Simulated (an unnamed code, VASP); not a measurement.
**Ba3Br2 in VASP and in the unnamed code**

```
Ba Br
1.0
     5.00036    0.00000    0.00000
    -2.50018    4.33044    0.00000
     0.00000    0.00000    7.77974
Ba Br
3 2
Cartesian
  0.0000 0.0000 0.0000
  0.0000 2.8870 5.0179
  2.5002 1.4435 2.7618
  0.0000 2.8870 1.9060
  2.5002 1.4435 5.8737
```

Alike in both runs: task relaxation of cell and atoms; functional PBE; k mesh 6 × 6 × 2; occupations gaussian, width 0.1 eV; no spin polarisation.

|  | VASP | unnamed code |
| --- | --- | --- |
| version | VASP 6.6.1 | unnamed code |
| potentials or method | VASP PAW PBE potentials, release 64 (Ba_sv, Br), cutoff 600 eV | scalar-relativistic, plane waves, PAW |
| valence electrons in the cell | 44 | 44 |

The unnamed code gave:

| Item | Value |
| --- | --- |
| gap on the k mesh at the Fermi level, each at its own relaxed structure (eV) | none |
| relaxed volume (Å³/atom) | 43.72 |
| relaxed length of the cell vector where the two differ most in proportion (Å) | 12.294 |

What did VASP give for the same quantities?

gap on the k mesh at the Fermi level, each at its own relaxed structure (eV): none; relaxed volume (Å³/atom): 44.33; relaxed length of the cell vector where the two differ most in proportion (Å): 12.383.

A gap of «none» marks a metal or a gap that the smearing closes.

The k mesh is coarse, so the values compare programs but aren't converged. Neither program's run includes spin-orbit coupling. Noted on VASP's run: the volume moved by over 15 %.

Time and hardware:

- unnamed code: 50 s of wall time on 1 thread of an Intel Xeon 6975P-C (Granite Rapids), started by `dft run input.yaml --threads 1 --pin off --max-ram 2560MiB --backend cpu --events-out ev --progress --plain --runs-dir out`.

Each time is that of a single run on a host shared with other jobs, which can slow it. The unnamed code's time covers its whole relaxation, of 17 steps. The unnamed code was a development build.
